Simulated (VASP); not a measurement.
Write the native input for VASP 6.6.1 that does the following.

* Task: single point
* Functional: LDA
* Potentials or basis: VASP PAW LDA potentials, release 64 (Si)
* Cutoff: 520 eV
* k mesh: 2 × 2 × 2
* Occupations: gaussian, width 0.05 eV
* Spin: no spin polarisation
* Dipole correction: no
* Further INCAR settings: LREAL = Auto; ALGO = Normal; EDIFF = 1e-06; NBANDS = 48

The structure of Si (a cell with a defect) lies in POSCAR:

```
Si
1.0
    0.0000000000      5.4300000000      5.4300000000
    5.4300000000      0.0000000000      5.4300000000
    5.4300000000      5.4300000000      0.0000000000
Si
17
Direct
   -0.0359133517      0.0123500000      0.0117468692
    0.1180907919      0.1191896869      0.1186186004
    0.0056547882     -0.0220949355      0.5082196133
    0.1181683241      0.1191289134      0.6440438306
    0.0056405157      0.5087836096     -0.0226217311
    0.1181144567      0.6446385820      0.1185728361
    0.0057076427      0.5087139042      0.5081266114
    0.1722788214      0.6095675875      0.6090465930
    0.4899889503      0.0003863720     -0.0001775322
    0.5903934622      0.1369223757      0.1363162983
    0.4900696133      0.0003589319      0.5097460405
    0.6287320442      0.1144011050      0.6284338858
    0.4900204420      0.5103528545     -0.0002020258
    0.6287165746      0.6289955801      0.1138552486
    0.5479921731      0.4843667587      0.4838196133
    0.6287802026      0.6289665746      0.6284043278
    0.9630203499      0.3459728361      0.3454682320
```

The input as run:

INCAR

```
  ALGO = Normal
  EDIFF = 1E-6
  ENCUT = 520
  ISIF = 2
  ISMEAR = 0
  LASPH = True
  LCHARG = False
  LREAL = Auto
  LWAVE = False
  NBANDS = 48
  NELM = 60
  PREC = Accurate
  SIGMA = 0.05
```

KPOINTS

```
k-points
0
Gamma
  2 2 2
```

Potentials or basis: VASP PAW LDA potentials, release 64 (Si).

Run with:

```sh
$ cat potpaw_LDA.64/Si/POTCAR > POTCAR
$ mpirun -np 1 vasp_std > vasp.out
```

Results of the run:

```yaml
Pressure: 1.3 GPa
Largest_force: 0.700 eV/Å
Band_gap_on_the_k_mesh: zero (band 34 reaches 6.71 eV, above the bottom of band 35 at 6.65 eV)
```

Caveat: the k points lie up to 0.50 Å⁻¹ apart.

It took 2.6 min on 1 thread of Intel(R) Xeon(R) Platinum 8259CL CPU @ 2.50GHz (Skylake/Cascade Lake), with other jobs on the host, peak memory 0.37 GiB.
